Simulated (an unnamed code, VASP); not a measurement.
## P: VASP beside the unnamed code

The input INCAR:

```
SYSTEM = P
PREC     = Accurate       ! precision mode
ENCUT    = 520            ! plane-wave cutoff, eV
EDIFF    = 1E-6           ! SCF threshold, eV
ISMEAR   = 0              ! smearing method
SIGMA    = 0.05           ! smearing width, eV
LREAL    = .FALSE.        ! projectors in reciprocal space
LASPH    = .TRUE.         ! aspherical terms in the spheres
NELM     = 60             ! most SCF steps
ALGO     = Normal         ! electronic algorithm
ISIF     = 2              ! what is computed and relaxed
LWAVE    = .FALSE.        ! write WAVECAR
LCHARG   = .FALSE.        ! write CHGCAR
GGA      = PS             ! functional
NBANDS   = 18             ! bands
```

Contents of KPOINTS:

```
Automatic mesh
0
G
  8 1 6
  0 0 0
```

POSCAR

```
P
1.0
    3.1365705821      0.0000000000      0.0000000000
    0.0000000000     33.3053834522      0.0000000000
    0.0000000000      0.0000000000      4.4369100789
P
4
Direct
    0.0000000000      0.9696876236      0.5826201292
    0.0000000000      0.0303123764      0.4173798708
    0.5000000000      0.0303123764      0.0826201292
    0.5000000000      0.9696876236      0.9173798708
```

Input for the unnamed code:

```yaml
crystal:
  lattice:
    - [3.1365705821, 0.0, 0.0]
    - [0.0, 33.3053834522, 0.0]
    - [0.0, 0.0, 4.4369100789]
  atoms:
    - { symbol: P, position: [0.0, 0.9696876236, 0.5826201292] }
    - { symbol: P, position: [0.0, 0.0303123764, 0.4173798708] }
    - { symbol: P, position: [0.5, 0.0303123764, 0.0826201292] }
    - { symbol: P, position: [0.5, 0.9696876236, 0.9173798708] }
basis:
  ecutwfc: 420
kpoints:
  mp_grid: { grid: [8, 1, 6] }
hamiltonian:
  xc: pbesol
scf:
  occupations: { method: gaussian, width: 0.05 }
output:
  forces: true
  stress: true
  eigenvalues: true
```

Change from the starting cell: strain -0.0450 x Voigt [1, 1, 0, 0, 0, 0], atoms carried along.

Alike in both runs: task single point; functional PBEsol; k mesh 8 × 1 × 6; occupations gaussian, width 0.05 eV; no spin polarisation.

```csv
,VASP,unnamed code
version,VASP 6.6.1,unnamed code
potentials or method,"VASP PAW PBE potentials, release 64 (P)","scalar-relativistic, plane waves, PAW"
plane-wave cutoff (eV),520,420
valence electrons in the cell,20,20
```

The unnamed code gave:

| Item | Value |
| --- | --- |
| gap on the k mesh at the Fermi level (eV) | 0.83 |
| least direct gap on the mesh (eV) | 0.91 |
| rms of the force components (eV/Å) | 0.586 |

**Question.** What did VASP give for the same quantities?

**Answer.** gap on the k mesh at the Fermi level (eV): 0.86; least direct gap on the mesh (eV): 0.92; rms of the force components (eV/Å): 0.572.

VASP's potentials were made for PBE, not for PBEsol. Atom by atom the forces differ by 0.016 eV/Å (rms over components). With one functional, cell and mesh, what is left measures potentials, basis and numerics.

How long it took:

|  | VASP | unnamed code |
| --- | --- | --- |
| wall time | not given | 6.4 s |
| run on | 1 core | 1 thread |
| processor | AMD EPYC 7R43 (Zen 3) | Intel Xeon Platinum 8488C (Sapphire Rapids) |
| launch command | `mpirun -np 1 vasp_std > vasp.out` | `dft run input.yaml --threads 1 --pin off --max-ram 2560MiB --backend cpu --events-out ev --progress --plain --runs-dir out` |

Each time is that of a single run on a shared host, so it is rough. A run may also have computed things that aren't shown. The unnamed code was a development build. These times show the scale of the cost.
